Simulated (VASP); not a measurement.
# Zr6WS2 (an interface model) in VASP: further runs

Runs on Zr6WS2 (an interface model). Level: PBEsol+D3(BJ). Tasks: single point.

Everything below comes from runs of VASP 6.6.1. Logs are shortened: lines on timing, memory, paths and dates and some standing lists are left out, and cuts for length are marked.

## (1) The cell of the first run

The cell holds layers of an interface, 9 atoms: a = 3.124 Å, b = 3.124 Å, c = 32.613 Å, α = 90.00°, β = 90.00°, γ = 120.00°.

## (2) Single point, PBEsol+D3(BJ)

Input file INCAR:

```
SYSTEM = Zr6WS2
PREC     = Accurate       ! precision mode
ENCUT    = 400            ! plane-wave cutoff, eV
EDIFF    = 1E-6           ! SCF threshold, eV
ISMEAR   = 1              ! smearing method
SIGMA    = 0.1            ! smearing width, eV
LREAL    = .False.        ! projectors in reciprocal space
LASPH    = .True.         ! aspherical terms in the spheres
NELM     = 120            ! most SCF steps
ALGO     = Normal         ! electronic algorithm
ISIF     = 2              ! what is computed and relaxed
LWAVE    = .False.        ! write WAVECAR
LCHARG   = .False.        ! write CHGCAR
LDIPOL   = .True.       
IDIPOL   = 3            
DIPOL    = 0.5 0.5 0.516
GGA      = PS             ! functional
IVDW     = 12             ! dispersion correction
NBANDS   = 59             ! bands
GGA_COMPAT= .False.      
NELMDL   = -8
```

Input file KPOINTS:

```
Automatic mesh
0
Gamma
  8 8 1
  0 0 0
```

Input file POSCAR:

```
Zr6WS2
1.0
    3.1236332293      0.0000000000      0.0000000000
   -1.5618166147      2.7051457286      0.0000000000
    0.0000000000      0.0000000000     32.6128013118
Zr S W
6 2 1
Direct
    0.6666666667      0.3333333333      0.2146396421
    0.3333333333      0.6666666667      0.2893528338
    0.6666666667      0.3333333333      0.3680182305
    0.3333333333      0.6666666667      0.4471357550
    0.6666666667      0.3333333333      0.5248413316
    0.3333333333      0.6666666667      0.6023742373
    0.3333333333      0.6666666667      0.6824241598
    0.3333333333      0.6666666667      0.7797933802
    1.0000000000      0.0000000000      0.7317063091
```

Potentials or basis: VASP PAW PBE potentials, release 64 (Zr_sv, S, W_sv).

The run is started by

```sh
cat potpaw_PBE.64/Zr_sv/POTCAR potpaw_PBE.64/S/POTCAR potpaw_PBE.64/W_sv/POTCAR > POTCAR
mpirun -np 1 vasp_std > vasp.out
```

OUTCAR:

```text
SYSTEM = Zr6WS2
   PREC = Accurate
   ENCUT = 400
   EDIFF = 1E-6
   ISMEAR = 1
   LREAL = .False.
   LASPH = .True.
   NELM = 120
   ISIF = 2
   GGA = PS
   IVDW = 12
   NELMDL = -8
 IVDW          = 12

 ion  position               nearest neighbor table
   1  0.667  0.333  0.215-   2 3.03   2 3.03   2 3.03
   2  0.333  0.667  0.289-   1 3.03   1 3.03   1 3.03   3 3.14   3 3.14   3 3.14
   3  0.667  0.333  0.368-   2 3.14   2 3.14   2 3.14   4 3.15   4 3.15   4 3.15
   4  0.333  0.667  0.447-   5 3.11   5 3.11   5 3.11   3 3.15   3 3.15   3 3.15
   5  0.667  0.333  0.525-   6 3.11   6 3.11   6 3.11   4 3.11   4 3.11   4 3.11
   6  0.333  0.667  0.602-   7 2.61   5 3.11   5 3.11   5 3.11
   7  0.333  0.667  0.682-   9 2.42   9 2.42   9 2.42   6 2.61
   8  0.333  0.667  0.780-   9 2.39   9 2.39   9 2.39
   9  0.000  0.000  0.732-   8 2.39   8 2.39   8 2.39   7 2.42   7 2.42   7 2.42

  LATTYP: Found a hexagonal cell.
 ALAT       =     3.1236332293
 C/A-ratio  =    10.4406628172

  Lattice vectors:

 A1 = (   3.1236332293,   0.0000000000,   0.0000000000)
 A2 = (  -1.5618166147,   2.7051457286,   0.0000000000)
 A3 = (   0.0000000000,   0.0000000000,  32.6128013118)

Analysis of symmetry for initial positions (statically):
=====================================================================
 Subroutine PRICEL returns:
 Original cell was already a primitive cell.

 Routine SETGRP: Setting up the symmetry group for a
 hexagonal supercell.

 Subroutine GETGRP returns: Found  6 space group operations
 (whereof  6 operations were pure point group operations)
 out of a pool of 24 trial point group operations.

The static configuration has the point symmetry C_3v.

Analysis of symmetry for dynamics (positions and initial velocities):
=====================================================================
 Subroutine PRICEL returns:
 Original cell was already a primitive cell.

 Routine SETGRP: Setting up the symmetry group for a
 hexagonal supercell.

 Subroutine GETGRP returns: Found  6 space group operations
 (whereof  6 operations were pure point group operations)
 out of a pool of 24 trial point group operations.

The dynamic configuration has the point symmetry C_3v.

 Subroutine INISYM returns: Found  6 space group operations
 (whereof  6 operations are pure point group operations),
 and found     1 'primitive' translations

----------------------------------------------------------------------------------------

                                     Primitive cell

  volume of cell :     275.5744

  direct lattice vectors                    reciprocal lattice vectors
     3.123633229  0.000000000  0.000000000     0.320140019  0.184832926  0.000000000
    -1.561816615  2.705145729  0.000000000     0.000000000  0.369665852  0.000000000
     0.000000000  0.000000000 32.612801312     0.000000000  0.000000000  0.030662806

  length of vectors
     3.123633229  3.123633229 32.612801312     0.369665852  0.369665852  0.030662806

  position of ions in fractional coordinates (direct lattice)
     0.666666667  0.333333333  0.214639642
     0.333333333  0.666666667  0.289352834
     0.666666667  0.333333333  0.368018230
     0.333333333  0.666666667  0.447135755
     0.666666667  0.333333333  0.524841332
     0.333333333  0.666666667  0.602374237
     0.333333333  0.666666667  0.682424160
     0.333333333  0.666666667  0.779793380
     0.000000000  0.000000000  0.731706309

  ion indices of the primitive-cell ions
   primitive index   ion index
                 1           1
                 2           2
                 3           3
                 4           4
                 5           5
                 6           6
                 7           7
                 8           8
                 9           9

----------------------------------------------------------------------------------------

 KPOINTS: Automatic mesh

Automatic generation of k-mesh.
 Grid dimensions read from file:
 generate k-points for:    8    8    1

 Generating k-lattice:

  Cartesian coordinates                     Fractional coordinates (reciprocal lattice)
     0.040017502  0.023104116  0.000000000     0.125000000  0.000000000  0.000000000
     0.000000000  0.046208231  0.000000000     0.000000000  0.125000000  0.000000000
     0.000000000  0.000000000  0.030662806     0.000000000  0.000000000  1.000000000

  Length of vectors
     0.046208231  0.046208231  0.030662806

  Shift w.r.t. Gamma in fractional coordinates (k-lattice)
     0.000000000  0.000000000  0.000000000

 Subroutine IBZKPT returns following result:
 ===========================================

 Found     10 irreducible k-points:

 Following reciprocal coordinates:
            Coordinates               Weight
  0.000000  0.000000  0.000000      1.000000
  0.125000  0.000000  0.000000      6.000000
  0.250000  0.000000  0.000000      6.000000
  0.375000  0.000000  0.000000      6.000000
  0.500000  0.000000  0.000000      3.000000
  0.125000  0.125000  0.000000      6.000000
  0.250000  0.125000  0.000000     12.000000
  0.375000  0.125000  0.000000     12.000000
  0.250000  0.250000  0.000000      6.000000
  0.375000  0.250000  0.000000      6.000000
   k-points           NKPTS =     10   k-points in BZ     NKDIM =     10   number of bands    NBANDS=     59
   number of dos      NEDOS =    301   number of ions     NIONS =      9
   total plane-waves  NPLWV =  86400
   dimension x,y,z NGX =    20 NGY =   20 NGZ =  216
   dimension x,y,z NGXF=    40 NGYF=   40 NGZF=  432
   ions per type =               6   2   1
   NGX,Y,Z   is equivalent  to a cutoff of  10.64, 10.64, 11.01 a.u.
   NGXF,Y,Z  is equivalent  to a cutoff of  21.29, 21.29, 22.02 a.u.
 SYSTEM =  Zr6WS2
   PREC   = accura    normal or accurate (medium, high low for compatibility)
   ISTART =      0    job   : 0-new  1-cont  2-samecut
   ICHARG =      2    charge: 1-file 2-atom 10-const
   ISPIN  =      1    spin polarized calculation?
   LNONCOLLINEAR =      F non collinear calculations
   LSORBIT =      F    spin-orbit coupling
   LASPH  =      T    aspherical Exc in radial PAW
   ENCUT  =  400.0 eV  29.40 Ry    5.42 a.u.   5.09  5.09 53.18*2*pi/ulx,y,z
   NELM   =    120;   NELMIN=  2; NELMDL= -8     # of ELM steps
   EDIFF  = 0.1E-05   stopping-criterion for ELM
   LREAL  =      F    real-space projection
   EDIFFG = 0.1E-04   stopping-criterion for IOM
   NSW    =      0    number of steps for IOM
   IBRION =     -1    ionic relax: 0-MD 1-quasi-New 2-CG
   NFREE  =      0    steps in history (QN), initial steepest desc. (CG)
   ISIF   =      2    stress and relaxation
   ISYM   =      2    0-nonsym 1-usesym 2-fastsym
   POTIM  = 0.5000    time-step for ionic-motion
   TEBEG  =    0.0;   TEEND  =   0.0 temperature during run
   PSTRESS=    0.0 pullay stress
   NELECT =      98.0000    total number of electrons
   NUPDOWN=      -1.0000    fix difference up-down
   EMIN   =  10.00;   EMAX   =-10.00  energy-range for DOS
   EFERMI =   0.00;   METHOD = LEGACY
   ISMEAR =     1;   SIGMA  =   0.10  broadening in eV -4-tet -1-fermi 0-gaus
   EFERMI_NEDOS =   21; number of points for ismear=-14 and -15
   IALGO  =     38    algorithm
   IMIX   =      4    mixing-type and parameters
     AMIX     =   0.40;   BMIX     =  1.00
     AMIX_MAG =   1.60;   BMIX_MAG =  1.00
  volume/ion in A,a.u.               =      30.62       206.63
  Fermi-wavevector in a.u.,A,eV,Ry     =   1.159856  2.191809 18.303441  1.345265
  Thomas-Fermi vector in A             =   2.296444
   LORBIT       =      0    0 simple, 1 ext, 2 COOP (PROOUT), +10 PAW based schemes
   GGA     = PS    functional components
   LHFCALC =     F    Hartree Fock is set to
   AEXX    =    0.0000 exact exchange contribution
   IVDW    =    12    specifies the selected vdW correction
   LEPSILON=     F    determine dielectric tensor
   LRPA    =     F    only Hartree local field effects (RPA)
 non-spin polarized calculation
 Methfessel and Paxton  Order N= 1 SIGMA  =   0.10
  energy-cutoff  :      400.00
  volume of cell :      275.57
 maximum number of plane-waves:      5035
   NGX = 11   NGY = 11   NGZ =107

 dipolmoment           0.000000      0.000000     -0.007060 electrons x Angstroem

 number of electron      98.0000007 magnetization

 dipolmoment           0.000000      0.000000      0.003328 electrons x Angstroem

 Free energy of the ion-electron system (eV)
  ---------------------------------------------------
  ext. energy  EPLUGINS =         0.00000000
  ---------------------------------------------------
  free energy    TOTEN  =       -78.42257722 eV

  energy without entropy =      -78.42393375  energy(sigma->0) =      -78.42302940

 E-fermi :   4.6534     XC(G=0):  -7.9959

 val. band max:        4.6284797944   @ k =   0.1250   0.0000   0.0000
 cond. band min:       4.6984283096   @ k =   0.3750   0.0000   0.0000
 fundamental gap:      0.0699485152
 Fermi energy:         4.6533936624

 k-point     1 :       0.0000    0.0000    0.0000
  band No.  band energies     occupation
      1     -70.4211      2.00000
      2     -44.0540      2.00000
      3     -43.9359      2.00000
      4     -43.8702      2.00000
      5     -43.7942      2.00000
      6     -43.6998      2.00000
[... 51 lines left out ...]
     58       5.9390     -0.00000
     59       5.9394     -0.00000

 k-point     2 :       0.1250    0.0000    0.0000
  band No.  band energies     occupation
      1     -70.4178      2.00000
      2     -44.0337      2.00000
      3     -43.9155      2.00000
      4     -43.8476      2.00000
      5     -43.7755      2.00000
      6     -43.6840      2.00000
[... 485 lines left out ...]
     58       5.9788     -0.00000
     59       6.2434     -0.00000

 k-point    10 :       0.3750    0.2500    0.0000
  band No.  band energies     occupation
      1     -70.3966      2.00000
      2     -43.8986      2.00000
      3     -43.7805      2.00000
      4     -43.6786      2.00000
      5     -43.6597      2.00000
      6     -43.5859      2.00000
[... 51 lines left out ...]
     58       6.4437     -0.00000
     59       6.5998     -0.00000

------------------------ aborting loop because EDIFF is reached ----------------------------------------

 vacuum level on the upper side and lower side of the slab       (xc-potential included)        -0.413        -0.491

 Edisp (eV)   -4.35929

 E8    (eV) :    -3.1491

  FORCE on cell =-STRESS in cart. coord.  units (eV):
  Direction    XX          YY          ZZ          XY          YZ          ZX
  --------------------------------------------------------------------------------------
  -------------------------------------------------------------------------------------
  Total      -2.08942    -2.08942    -0.19192     0.00000    -0.00000     0.00000
  in kB     -12.14780   -12.14780    -1.11580     0.00000    -0.00000     0.00000
  external pressure =       -8.47 kB  Pullay stress =        0.00 kB

 VOLUME and BASIS-vectors are now :
 -----------------------------------------------------------------------------
  energy-cutoff  :      400.00
  volume of cell :      275.57
      direct lattice vectors                 reciprocal lattice vectors
     3.123633229  0.000000000  0.000000000     0.320140019  0.184832926  0.000000000
    -1.561816615  2.705145729  0.000000000     0.000000000  0.369665852  0.000000000
     0.000000000  0.000000000 32.612801312     0.000000000  0.000000000  0.030662806

 POSITION                                       TOTAL-FORCE (eV/Angst)
 -----------------------------------------------------------------------------------
      1.56182      0.90172      7.00000         0.000000     -0.000000      0.011022
     -0.00000      1.80343      9.43661        -0.000000      0.000000     -0.012567
      1.56182      0.90172     12.00211        -0.000000     -0.000000      0.005113
     -0.00000      1.80343     14.58235         0.000000     -0.000000     -0.002895
      1.56182      0.90172     17.11655         0.000000      0.000000     -0.003204
     -0.00000      1.80343     19.64511         0.000000      0.000000     -0.013945
     -0.00000      1.80343     22.25576        -0.000000      0.000000     -0.029413
     -0.00000      1.80343     25.43125        -0.000000      0.000000      0.031102
      0.00000      0.00000     23.86299        -0.000000      0.000000      0.014787
 -----------------------------------------------------------------------------------
    total drift:                               -0.000000      0.000000      0.002828

  FREE ENERGIE OF THE ION-ELECTRON SYSTEM (eV)
  ---------------------------------------------------
  free  energy   TOTEN  =       -82.7818719551 eV

  energy  without entropy=      -82.7832284852  energy(sigma->0) =      -82.78232413

 vacuum level on the upper side and lower side of the slab         8.736         8.655
```

Wall time 17 min (1 thread of Intel Xeon 8259CL, shared host); peak memory 0.34 GiB.

What came out:

| Item | Value |
| --- | --- |
| Free energy | -82.7819 eV |
| Largest force | 0.031 eV/Å |
| Band gap on the k mesh | zero (bands 49 and 50 overlap by 1.11 eV) |
| Dispersion energy per atom | -0.484 eV |

Forces in eV/Å, atoms in the order of the input:
```
Zr   0.000  0.000  0.011
Zr   0.000  0.000 -0.013
Zr   0.000  0.000  0.005
Zr   0.000  0.000 -0.003
Zr   0.000  0.000 -0.003
Zr   0.000  0.000 -0.014
S    0.000  0.000 -0.029
S    0.000  0.000  0.031
W    0.000  0.000  0.015
```

Levels at points of the mesh, in eV from the Fermi level:
| k point | band 46 | band 47 | band 48 | band 49 | band 50 | band 51 | band 52 | band 53 |
| --- | --- | --- | --- | --- | --- | --- | --- | --- |
| (0.00, 0.00, 0.00) | 0.38 | 0.72 | 0.80 | 0.82 | 0.82 | 0.85 | 0.85 | 0.92 |
| (0.50, 0.00, 0.00) | -1.24 | -1.15 | -0.79 | 0.08 | 0.71 | 0.85 | 1.25 | 1.41 |

Caveat: the PAW data sets were made with another functional, which shifts forces and pressure a little; spin-orbit coupling is left out, which moves the levels of the heavy elements.

(Continued in part 2 of 2.)
